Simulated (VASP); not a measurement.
# CrO2 (P4_2/mnm) in VASP: single point with PBE

Aim: the single point of CrO2 with PBE.

Program: VASP 6.6.1. These are calculated values, not measurements. Logs are shortened: lines on timing, memory, paths and dates and some standing lists are left out, and cuts for length are marked.

## (1) The cell of the first run

Symmetry: P4_2/mnm, No. 136, tetragonal system. The conventional cell has a = 4.421 Å, b = 4.421 Å, c = 2.917 Å, α = 90.00°, β = 90.00°, γ = 90.00°. Within 2.5 Å of Cr (site symmetry mmm) lie 6 O at 1.88 to 1.92 Å. Within 2.5 Å of O (site symmetry m2m) lie 3 Cr at 1.88 to 1.92 Å and 1 O at 2.49 Å.

## (2) Single point, PBE, collinear spin, ferromagnetic start

File INCAR:

```
PREC = Accurate
ENCUT = 520
EDIFF = 1E-7
ISMEAR = 0
SIGMA = 0.1
LREAL = F
LASPH = T
NELM = 150
ALGO = Normal
ISIF = 2
LWAVE = F
LCHARG = T
ISPIN = 2
MAGMOM = 2 2 0 0 0 0
LORBIT = 11
LMAXMIX = 4
GGA = PE
LELF = T
LVHAR = T
NBANDS = 37
```

File KPOINTS:

```
regular mesh
0
Gamma
  4 4 6
```

File POSCAR:

```
CrO2
1.0
    4.4210000000      0.0000000000      0.0000000000
    0.0000000000      4.4210000000      0.0000000000
    0.0000000000      0.0000000000      2.9170000000
Cr O
2 4
Direct
    0.0000000000      0.0000000000      0.0000000000
    0.5000000000      0.5000000000      0.5000000000
    0.3010000000      0.3010000000      0.0000000000
    0.1990000000      0.8010000000      0.5000000000
    0.6990000000      0.6990000000      0.0000000000
    0.8010000000      0.1990000000      0.5000000000
```

Potentials or basis: VASP PAW PBE potentials, release 64 (Cr_pv, O).

Command:

```bash
> cat potpaw_PBE.64/Cr_pv/POTCAR potpaw_PBE.64/O/POTCAR > POTCAR
> mpirun -np 1 vasp_std > vasp.out
```

OUTCAR:

```text
PREC = Accurate
   ENCUT = 520
   EDIFF = 1E-7
   ISMEAR = 0
   LREAL = F
   LASPH = T
   NELM = 150
   ISIF = 2
   ISPIN = 2
   LORBIT = 11
   GGA = PE

 ion  position               nearest neighbor table
   1  0.000  0.000  0.000-   3 1.88   5 1.88   4 1.92   6 1.92   4 1.92   6 1.92
   2  0.500  0.500  0.500-   4 1.88   6 1.88   5 1.92   3 1.92   3 1.92   5 1.92
   3  0.301  0.301  0.000-   1 1.88   2 1.92   2 1.92
   4  0.199  0.801  0.500-   2 1.88   1 1.92   1 1.92
   5  0.699  0.699  0.000-   1 1.88   2 1.92   2 1.92
   6  0.801  0.199  0.500-   2 1.88   1 1.92   1 1.92

  LATTYP: Found a simple tetragonal cell.
 ALAT       =     4.4210000000
 C/A-ratio  =     0.6598054739

  Lattice vectors:

 A1 = (   4.4210000000,   0.0000000000,   0.0000000000)
 A2 = (   0.0000000000,   4.4210000000,   0.0000000000)
 A3 = (   0.0000000000,   0.0000000000,   2.9170000000)

Analysis of symmetry for initial positions (statically):
=====================================================================
 Subroutine PRICEL returns:
 Original cell was already a primitive cell.

 Routine SETGRP: Setting up the symmetry group for a
 simple tetragonal supercell.

 Subroutine GETGRP returns: Found 16 space group operations
 (whereof  8 operations were pure point group operations)
 out of a pool of 16 trial point group operations.

The static configuration has the point symmetry D_2h.
 The point group associated with its full space group is D_4h.

Analysis of symmetry for dynamics (positions and initial velocities):
=====================================================================
 Subroutine PRICEL returns:
 Original cell was already a primitive cell.

 Routine SETGRP: Setting up the symmetry group for a
 simple tetragonal supercell.

 Subroutine GETGRP returns: Found 16 space group operations
 (whereof  8 operations were pure point group operations)
 out of a pool of 16 trial point group operations.

The dynamic configuration has the point symmetry D_2h.
 The point group associated with its full space group is D_4h.

Analysis of structural, dynamic, and magnetic symmetry:
=====================================================================
 Subroutine PRICEL returns:
 Original cell was already a primitive cell.

 Routine SETGRP: Setting up the symmetry group for a
 simple tetragonal supercell.

 Subroutine GETGRP returns: Found 16 space group operations
 (whereof  8 operations were pure point group operations)
 out of a pool of 16 trial point group operations.

The overall configuration has the point symmetry D_2h.
 The point group associated with its full space group is D_4h.

 Subroutine INISYM returns: Found 16 space group operations
 (whereof  8 operations are pure point group operations),
 and found     1 'primitive' translations

----------------------------------------------------------------------------------------

                                     Primitive cell

  volume of cell :      57.0135

  direct lattice vectors                    reciprocal lattice vectors
     4.421000000  0.000000000  0.000000000     0.226193169  0.000000000  0.000000000
     0.000000000  4.421000000  0.000000000     0.000000000  0.226193169  0.000000000
     0.000000000  0.000000000  2.917000000     0.000000000  0.000000000  0.342817964

  length of vectors
     4.421000000  4.421000000  2.917000000     0.226193169  0.226193169  0.342817964

  position of ions in fractional coordinates (direct lattice)
     0.000000000  0.000000000  0.000000000
     0.500000000  0.500000000  0.500000000
     0.301000000  0.301000000  0.000000000
     0.199000000  0.801000000  0.500000000
     0.699000000  0.699000000  0.000000000
     0.801000000  0.199000000  0.500000000

  ion indices of the primitive-cell ions
   primitive index   ion index
                 1           1
                 2           2
                 3           3
                 4           4
                 5           5
                 6           6

----------------------------------------------------------------------------------------

 KPOINTS: regular mesh

Automatic generation of k-mesh.
 Grid dimensions read from file:
 generate k-points for:    4    4    6

 Generating k-lattice:

  Cartesian coordinates                     Fractional coordinates (reciprocal lattice)
     0.056548292  0.000000000  0.000000000     0.250000000  0.000000000  0.000000000
     0.000000000  0.056548292  0.000000000     0.000000000  0.250000000  0.000000000
     0.000000000  0.000000000  0.057136327     0.000000000  0.000000000  0.166666667

  Length of vectors
     0.056548292  0.056548292  0.057136327

  Shift w.r.t. Gamma in fractional coordinates (k-lattice)
     0.000000000  0.000000000  0.000000000

 Subroutine IBZKPT returns following result:
 ===========================================

 Found     24 irreducible k-points:

 Following reciprocal coordinates:
            Coordinates               Weight
  0.000000  0.000000  0.000000      1.000000
  0.250000  0.000000  0.000000      4.000000
  0.500000  0.000000  0.000000      2.000000
  0.250000  0.250000  0.000000      4.000000
  0.500000  0.250000  0.000000      4.000000
  0.500000  0.500000  0.000000      1.000000
[... 16 lines left out ...]
  0.500000  0.250000  0.500000      4.000000
  0.500000  0.500000  0.500000      1.000000
   k-points           NKPTS =     24   k-points in BZ     NKDIM =     24   number of bands    NBANDS=     37
   number of dos      NEDOS =    301   number of ions     NIONS =      6
   total plane-waves  NPLWV =  31104
   dimension x,y,z NGX =    36 NGY =   36 NGZ =   24
   dimension x,y,z NGXF=    72 NGYF=   72 NGZF=   48
   ions per type =               2   4
   NGX,Y,Z   is equivalent  to a cutoff of  13.54, 13.54, 13.68 a.u.
   NGXF,Y,Z  is equivalent  to a cutoff of  27.07, 27.07, 27.36 a.u.
 SYSTEM =  unknown system
   PREC   = accura    normal or accurate (medium, high low for compatibility)
   ISTART =      0    job   : 0-new  1-cont  2-samecut
   ICHARG =      2    charge: 1-file 2-atom 10-const
   ISPIN  =      2    spin polarized calculation?
   LNONCOLLINEAR =      F non collinear calculations
   LSORBIT =      F    spin-orbit coupling
   LASPH  =      T    aspherical Exc in radial PAW
   ENCUT  =  520.0 eV  38.22 Ry    6.18 a.u.   8.22  8.22  5.42*2*pi/ulx,y,z
   NELM   =    150;   NELMIN=  2; NELMDL= -5     # of ELM steps
   EDIFF  = 0.1E-06   stopping-criterion for ELM
   LREAL  =      F    real-space projection
   EDIFFG = 0.1E-05   stopping-criterion for IOM
   NSW    =      0    number of steps for IOM
   IBRION =     -1    ionic relax: 0-MD 1-quasi-New 2-CG
   NFREE  =      0    steps in history (QN), initial steepest desc. (CG)
   ISIF   =      2    stress and relaxation
   ISYM   =      2    0-nonsym 1-usesym 2-fastsym
   POTIM  = 0.5000    time-step for ionic-motion
   TEBEG  =    0.0;   TEEND  =   0.0 temperature during run
   PSTRESS=    0.0 pullay stress
   NELECT =      48.0000    total number of electrons
   NUPDOWN=      -1.0000    fix difference up-down
   EMIN   =  10.00;   EMAX   =-10.00  energy-range for DOS
   EFERMI =   0.00;   METHOD = LEGACY
   ISMEAR =     0;   SIGMA  =   0.10  broadening in eV -4-tet -1-fermi 0-gaus
   EFERMI_NEDOS =   21; number of points for ismear=-14 and -15
   IALGO  =     38    algorithm
   IMIX   =      4    mixing-type and parameters
     AMIX     =   0.40;   BMIX     =  1.00
     AMIX_MAG =   1.60;   BMIX_MAG =  1.00
  volume/ion in A,a.u.               =       9.50        64.12
  Fermi-wavevector in a.u.,A,eV,Ry     =   1.545834  2.921202 32.512505  2.389602
  Thomas-Fermi vector in A             =   2.651156
   LORBIT       =     11    0 simple, 1 ext, 2 COOP (PROOUT), +10 PAW based schemes
   GGA     = PE    functional components
   LHFCALC =     F    Hartree Fock is set to
   AEXX    =    0.0000 exact exchange contribution
   IVDW    =     0    specifies the selected vdW correction
   LEPSILON=     F    determine dielectric tensor
   LRPA    =     F    only Hartree local field effects (RPA)
 spin polarized calculation
 Gauss-broadening in eV      SIGMA  =   0.10
  energy-cutoff  :      520.00
  volume of cell :       57.01
 maximum number of plane-waves:      1567
 NGX is ok and might be reduce to    36

 number of electron      48.0000028 magnetization       3.9999968

 Free energy of the ion-electron system (eV)
  ---------------------------------------------------
  ext. energy  EPLUGINS =         0.00000000
  ---------------------------------------------------
  free energy    TOTEN  =       -50.33417485 eV

  energy without entropy =      -50.32381928  energy(sigma->0) =      -50.32899706

 E-fermi :   5.6771     XC(G=0): -11.9120

 val. band max:        5.6411825215   @ k =   0.2500   0.0000   0.1667
 cond. band min:       5.6812963286   @ k =   0.5000   0.5000   0.5000
 fundamental gap:      0.0401138071
 Fermi energy:         5.6770935344

 spin component 1

 k-point     1 :       0.0000    0.0000    0.0000
  band No.  band energies     occupation
      1     -39.2635      1.00000
      2     -39.2635      1.00000
      3     -39.1406      1.00000
      4     -39.1406      1.00000
      5     -39.0556      1.00000
      6     -39.0413      1.00000
[... 28 lines left out ...]
     35      13.2035      0.00000
     36      16.4844      0.00000

 k-point     2 :       0.2500    0.0000    0.0000
  band No.  band energies     occupation
      1     -39.2612      1.00000
      2     -39.2611      1.00000
      3     -39.1433      1.00000
      4     -39.1432      1.00000
      5     -39.0534      1.00000
      6     -39.0434      1.00000
[... 28 lines left out ...]
     35      14.0113      0.00000
     36      16.4680      0.00000
[... 817 lines left out ...]
     35      17.4467      0.00000
     36      17.4467      0.00000

 k-point    24 :       0.5000    0.5000    0.5000
  band No.  band energies     occupation
      1     -39.2472      1.00000
      2     -39.2472      1.00000
      3     -39.2058      1.00000
      4     -39.2058      1.00000
      5     -39.1191      1.00000
      6     -39.1191      1.00000
[... 28 lines left out ...]
     35      17.0620      0.00000
     36      17.0620      0.00000
 Fermi energy:         5.6770935344

 spin component 2

 k-point     1 :       0.0000    0.0000    0.0000
  band No.  band energies     occupation
      1     -37.2600      1.00000
      2     -37.2600      1.00000
      3     -36.9177      1.00000
      4     -36.9177      1.00000
      5     -36.6788      1.00000
      6     -36.6617      1.00000
[... 28 lines left out ...]
     35      13.5650      0.00000
     36      16.9052      0.00000

 k-point     2 :       0.2500    0.0000    0.0000
  band No.  band energies     occupation
      1     -37.2589      1.00000
      2     -37.2589      1.00000
      3     -36.9192      1.00000
      4     -36.9192      1.00000
      5     -36.6762      1.00000
      6     -36.6642      1.00000
[... 28 lines left out ...]
     35      14.2663      0.00000
     36      16.8116      0.00000
[... 817 lines left out ...]
     35      17.6096      0.00000
     36      17.6096      0.00000

 k-point    24 :       0.5000    0.5000    0.5000
  band No.  band energies     occupation
      1     -37.2452      1.00000
      2     -37.2452      1.00000
      3     -36.8874      1.00000
      4     -36.8874      1.00000
      5     -36.8505      1.00000
      6     -36.8505      1.00000
[... 28 lines left out ...]
     35      17.1796      0.00000
     36      17.1796      0.00000
 [bands above 36 left out]

------------------------ aborting loop because EDIFF is reached ----------------------------------------

  FORCE on cell =-STRESS in cart. coord.  units (eV):
  Direction    XX          YY          ZZ          XY          YZ          ZX
  --------------------------------------------------------------------------------------
  -------------------------------------------------------------------------------------
  Total        1.2049928      1.2049928      0.8662131      0.0000000      0.0000000      0.0000000
  in kB       33.8623872     33.8623872     24.3420899      0.0000000      0.0000000      0.0000000
  external PRESSURE =      30.6889547 kB  Pullay stress =       0.0000000 kB

 VOLUME and BASIS-vectors are now :
 -----------------------------------------------------------------------------
  energy-cutoff  :      520.00
  volume of cell :       57.01
      direct lattice vectors                 reciprocal lattice vectors
     4.421000000  0.000000000  0.000000000     0.226193169  0.000000000  0.000000000
     0.000000000  4.421000000  0.000000000     0.000000000  0.226193169  0.000000000
     0.000000000  0.000000000  2.917000000     0.000000000  0.000000000  0.342817964

 POSITION                                       TOTAL-FORCE (eV/Angst)
 -----------------------------------------------------------------------------------
      0.00000      0.00000      0.00000         0.000000      0.000000      0.000000
      2.21050      2.21050      1.45850         0.000000      0.000000      0.000000
      1.33072      1.33072      0.00000         0.182431      0.182431      0.000000
      0.87978      3.54122      1.45850        -0.182431      0.182431      0.000000
      3.09028      3.09028      0.00000        -0.182431     -0.182431      0.000000
      3.54122      0.87978      1.45850         0.182431     -0.182431      0.000000
 -----------------------------------------------------------------------------------
    total drift:                                0.000000      0.000000      0.000000

  FREE ENERGIE OF THE ION-ELECTRON SYSTEM (eV)
  ---------------------------------------------------
  free  energy   TOTEN  =       -50.3341748528 eV

  energy  without entropy=      -50.3238192770  energy(sigma->0) =      -50.32899706

 total charge

# of ion       s       p       d       tot
------------------------------------------
    1        0.366   6.464   4.028  10.858
    2        0.366   6.464   4.028  10.858
    3        1.572   3.464   0.000   5.036
    4        1.572   3.464   0.000   5.036
    5        1.572   3.464   0.000   5.036
    6        1.572   3.464   0.000   5.036
--------------------------------------------------
tot          7.020  26.784   8.056  41.860

 magnetization (x)

# of ion       s       p       d       tot
------------------------------------------
    1        0.024   0.032   2.039   2.094
    2        0.024   0.032   2.039   2.094
    3       -0.003  -0.070   0.000  -0.072
    4       -0.003  -0.070   0.000  -0.072
    5       -0.003  -0.070   0.000  -0.072
    6       -0.003  -0.070   0.000  -0.072
--------------------------------------------------
tot          0.038  -0.216   4.077   3.899
```

Run time: 90 s. Hardware: 1 thread of Intel Xeon Platinum 8375C at 2.90GHz (Ice Lake), shared host; peak memory 0.23 GiB.

What came out:

```
Free energy                                           : -50.3342 eV
Pressure                                              : 3.1 GPa
Largest force                                         : 0.258 eV/Å
Band gap on the k mesh                                : zero (filled and empty bands overlap)
Net moment                                            : 4.00 μB per cell
Site moments                                          : Cr +2.09; O -0.07 μB
Valence electrons inside the program's atomic spheres : Cr 10.86; O 5.04
```

Forces on the atoms (eV/Å):
```
Cr   0.000  0.000  0.000
Cr   0.000  0.000  0.000
O    0.182  0.182  0.000
O   -0.182  0.182  0.000
O   -0.182 -0.182  0.000
O    0.182 -0.182  0.000
```

Caveat: the cell stands under pressure; semilocal functionals often make such compounds metallic where correlation or magnetic order opens a gap, which also shifts bond lengths; the run started ferromagnetic, and an antiferromagnetic order may lie lower in energy.

The gap in the log of VASP goes by the Fermi energy; the results here count the filled bands.